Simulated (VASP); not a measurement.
Na2AgSbF6: single point with PBE+D3(BJ)

The system is Na2AgSbF6.

```
Na Ag Sb F
1.0
     0.00000    4.57131    4.57131
     4.57131    0.00000    4.57131
     4.57131    4.57131    0.00000
Na Ag Sb F
2 1 1 6
Cartesian
  6.8570 6.8570 6.8570
  2.2857 2.2857 2.2857
  4.5713 4.5713 4.5713
  0.0000 0.0000 0.0000
  2.1745 4.5713 4.5713
  4.5713 4.5713 2.1745
  6.9681 4.5713 4.5713
  4.5713 2.1745 4.5713
  4.5713 6.9681 4.5713
  4.5713 4.5713 6.9681
```

```yaml
Program: VASP 6.6.1
Task: single point
Functional: PBE
Dispersion: D3(BJ)
Potentials_or_basis: VASP PAW PBE potentials, release 64 (Na_pv, Ag, Sb, F)
Cutoff: 520 eV
k_mesh: 4 × 4 × 4
Occupations: gaussian, width 0.01 eV
Spin: no spin polarisation
Dipole_correction: no
Further_INCAR_settings: ALGO = Normal; EDIFF = 1e-07; NBANDS = 47
```

* Pressure: -1.3 GPa
* Largest force: 0.021 eV/Å
* Band gap on the k mesh: 1.66 eV (least direct gap 2.52 eV)
* Dispersion energy per atom: -0.122 eV

Forces in eV/Å, atoms in the order of the input:
```
Na   0.000  0.000  0.000
Na   0.000  0.000  0.000
Ag   0.000  0.000  0.000
Sb   0.000  0.000  0.000
F    0.021  0.000  0.000
F    0.000  0.000  0.021
F   -0.021  0.000  0.000
F    0.000  0.021  0.000
F    0.000 -0.021  0.000
F    0.000  0.000 -0.021
```

Levels at points of the mesh, in eV from the valence-band top:
| k point | band 33 | band 34 | band 35 | band 36 | band 37 | band 38 | band 39 | band 40 |
| --- | --- | --- | --- | --- | --- | --- | --- | --- |
| (0.00, 0.00, 0.00) | -1.93 | -1.93 | -1.09 | -1.09 | 1.95 | 3.65 | 3.65 | 3.65 |
| (0.50, 0.00, 0.00) | -1.90 | -1.36 | -1.36 | -1.28 | 1.66 | 3.20 | 4.19 | 4.19 |
| (0.50, 0.50, 0.00) | -1.85 | -1.85 | -1.08 | 0.00 | 2.60 | 3.41 | 3.52 | 3.52 |

Run time: 49 s on 1 thread of Intel Xeon 8481C (shared host), peak memory 0.36 GiB.

Caveat: spin-orbit coupling is left out, which moves the levels of the heavy elements. A k mesh can miss the band edges.
